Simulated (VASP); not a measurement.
Write the native input for VASP 6.6.1 that does the following.

| Quantity | Value |
| --- | --- |
| Task | single point |
| Functional | r2SCAN |
| Potentials or basis | VASP PAW PBE potentials, release 64 (Pt, Sb) |
| Cutoff | 550 eV |
| k mesh | 3 × 3 × 3, shifted |
| Occupations | fermi-dirac, width 0.1 eV |
| Spin | no spin polarisation |
| Dipole correction | no |
| Further INCAR settings | ALGO = Normal; EDIFF = 1e-06; NBANDS = 52 |

The system is Sb2Pt.

```
Pt Sb
1.0
     6.27251   -0.06246   -0.03260
    -0.06246    6.48447    0.10029
    -0.03260    0.10029    6.16806
Pt Sb
4 8
Direct
  0.00958 0.05991 0.99954
  0.49669 0.98944 0.51335
  0.50080 0.48081 0.01521
  0.99253 0.46731 0.47837
  0.36151 0.32822 0.38968
  0.09655 0.57210 0.91228
  0.88908 0.11522 0.65469
  0.59310 0.85435 0.13003
  0.58493 0.63052 0.61348
  0.88882 0.37597 0.14168
  0.11077 0.86598 0.40415
  0.38475 0.08103 0.90461
```

The input as run:

POSCAR

```
Sb2Pt
1.0
    6.2725088800     -0.0624615800     -0.0326040500
   -0.0624615800      6.4844658400      0.1002896400
   -0.0326040500      0.1002896400      6.1680604100
Pt Sb
4 8
Direct
    0.0095780000      0.0599100000      0.9995420000
    0.4966910000      0.9894370000      0.5133520000
    0.5007970000      0.4808090000      0.0152110000
    0.9925320000      0.4673070000      0.4783710000
    0.3615070000      0.3282230000      0.3896830000
    0.0965470000      0.5720950000      0.9122820000
    0.8890780000      0.1152250000      0.6546910000
    0.5931000000      0.8543550000      0.1300260000
    0.5849300000      0.6305230000      0.6134810000
    0.8888210000      0.3759730000      0.1416780000
    0.1107730000      0.8659750000      0.4041550000
    0.3847530000      0.0810330000      0.9046090000
```

INCAR.step1

```
SYSTEM = Sb2Pt
ALGO = Normal
EDIFF = 1E-5
ENCUT = 550
GGA = PE
GGA_COMPAT = .False.
ISMEAR = -1
LASPH = .True.
LCHARG = .False.
LREAL = .False.
LWAVE = .True.
NBANDS = 52
NELM = 120
PREC = Accurate
SIGMA = 0.1
```

INCAR.step2

```
SYSTEM = Sb2Pt
ALGO = Normal
EDIFF = 1E-6
ENCUT = 550
GGA_COMPAT = .False.
ISIF = 2
ISMEAR = -1
ISTART = 1
LASPH = .True.
LCHARG = .False.
LMIXTAU = .True.
LREAL = .False.
LWAVE = .False.
METAGGA = R2SCAN
NBANDS = 52
NELM = 120
PREC = Accurate
SIGMA = 0.1
```

KPOINTS

```
Automatic mesh
0
Gamma
  3 3 3
  0 0 0.5
```

Potentials or basis: VASP PAW PBE potentials, release 64 (Pt, Sb).

Command:

```console
$ cat potpaw_PBE.64/Pt/POTCAR potpaw_PBE.64/Sb/POTCAR > POTCAR
$ cp INCAR.step1 INCAR
$ mpirun -np 1 vasp_std > vasp.out
$ cp INCAR.step2 INCAR
$ mpirun -np 1 vasp_std > vasp.out
```

Results of the run:

The pressure is 26.7 GPa and the largest force is 10.927 eV/Å. The band gap on the k mesh is 0.08 eV (least direct gap 0.41 eV).

Caveat: the stress differs along the axes, from 21 to 37 GPa; the smearing spreads over this small gap; the PAW data sets were made with another functional, which shifts forces and pressure a little; spin-orbit coupling is left out, which moves the levels of the heavy elements; a shifted mesh leaves out Γ, where band edges can lie.

Wall time 11 min on 1 thread of Intel Xeon 8259CL, on a shared host, peak memory 0.44 GiB.
